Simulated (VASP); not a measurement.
## Gd: single point with PBE

The system is Gd.

```
Gd
1.0
    -2.02829    2.02829    2.02829
     2.02829   -2.02829    2.02829
     2.02829    2.02829   -2.02829
Gd
1
Cartesian
  0.0000 0.0000 0.0000
```

This isn't the form of Gd at room conditions, which is hcp.

| Quantity | Value |
| --- | --- |
| Program | VASP 6.6.1 |
| Task | single point |
| Functional | PBE |
| Potentials or basis | VASP PAW PBE potentials, release 64 (Gd) |
| Cutoff | 520 eV |
| k mesh | 15 × 15 × 15 |
| Occupations | fermi-dirac, width 0.08 eV |
| Spin | collinear spin, ferromagnetic start |
| Starting moments | [7.0] μB |
| Dipole correction | no |
| Further INCAR settings | ALGO = Normal; EDIFF = 1e-07; NBANDS = 19 |

```
Pressure                                              : 0.0 GPa
Net moment                                            : 7.63 μB per cell
Site moments                                          : Gd +7.00 μB
Valence electrons inside the program's atomic spheres : Gd 15.20
```

Levels at points of the mesh, in eV from the Fermi level:
Spin up:
```csv
k point,band 9,band 10,band 11,band 12,band 13,band 14,band 15,band 16,band 17,band 18
"(0.00, 0.00, 0.00)",-4.76,-4.76,-4.76,-4.74,1.30,1.30,1.30,3.51,3.51,10.37
```
Spin down:
```tsv
k point	band 3	band 4	band 5	band 6	band 7	band 8
(0.00, 0.00, 0.00)	-19.92	-19.92	-4.18	0.39	0.39	0.39
```

It took 3.2 min on 1 thread of AMD EPYC 9R45 96-Core Processor (Zen 5) (shared host), peak memory 0.25 GiB.

Caveat: spin-orbit coupling is left out, which moves the levels of the heavy elements; semilocal functionals describe open f shells poorly, which spoils levels, moments and volumes. The state reached can hang on the start; a lower one may exist.
